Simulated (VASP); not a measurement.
Write the native input for VASP 6.6.1 that does the following.

```yaml
Task: relaxation of cell and atoms
Functional: PBE
Potentials_or_basis: VASP PAW PBE potentials, release 64 (Nd_3, Cd, C), 4f in core
Cutoff: 600 eV
k_mesh: 5 × 5 × 5
Occupations: gaussian, width 0.2 eV
Spin: no spin polarisation
Dipole_correction: no
Further_INCAR_settings: ALGO = Normal; EDIFF = 1e-07; IBRION = 2; EDIFFG = -0.08; NSW = 36; ISIF = 3
```

The structure of Nd2CdC2 lies in POSCAR:

```
Nd2CdC2
1.0
   -2.1876901300      2.1876901300      5.3257992400
    2.1876901300     -2.1876901300      5.3257992400
    2.1876901300      2.1876901300     -5.3257992400
Nd Cd C
2 1 2
Direct
    0.3779999900      0.3779999900      0.0000000000
    0.6220000100      0.6220000100      0.0000000000
    0.0000000000      0.0000000000      0.0000000000
    0.7500000000      0.2500000000      0.5000000000
    0.2500000000      0.7500000000      0.5000000000
```

The cell was generated, and may not be a known phase.

These files were run (other wordings do the same):

INCAR

```
PREC = Accurate
ENCUT = 600
EDIFF = 1E-7
ISMEAR = 0
SIGMA = 0.2
LREAL = False
LASPH = True
NELM = 200
ALGO = Normal
ISIF = 3
LWAVE = False
LCHARG = False
GGA = PE
IBRION = 2
NSW = 36
EDIFFG = -0.08
GGA_COMPAT = False
NELMIN = 4
LMAXMIX = 6
```

KPOINTS

```
Automatic mesh
0
Gamma
  5 5 5
```

Potentials or basis: VASP PAW PBE potentials, release 64 (Nd_3, Cd, C), 4f in core.

The run is started by

```bash
$ cat potpaw_PBE.64/Nd_3/POTCAR potpaw_PBE.64/Cd/POTCAR potpaw_PBE.64/C/POTCAR > POTCAR
$ mpirun -np 1 vasp_std > vasp.out
```

Results of the run:

```
Relaxed volume                        : 23.64 Å³/atom
Relaxed cell                          : a = 6.954 Å, b = 6.954 Å, c = 6.954 Å, α = 143.51°, β = 143.51°, γ = 52.56°
Space group after relaxing (to 0.1 Å) : I4/mmm (No. 139)
Energy gained by relaxing             : 494.4 meV/atom
Ionic steps                           : 9
Pressure after relaxing               : -0.2 GPa
Largest force after relaxing          : 0.035 eV/Å
Band gap on the k mesh                : zero (bands 21 and 22 overlap by 1.01 eV)
```

Caveat: the volume moved by over 15 % at a fixed basis, so the end points are rough; spin-orbit coupling is left out, which moves the levels of the heavy elements; the 4f electrons are frozen in the core, so they carry no moment and show no levels; the relaxation stopped at a loose force limit of 0.08 eV/Å, so its end isn't a converged minimum.

Run time: 9.5 min on 1 thread of Intel(R) Xeon(R) Platinum 8559C (Emerald Rapids) (shared host), peak memory 0.4 GiB.
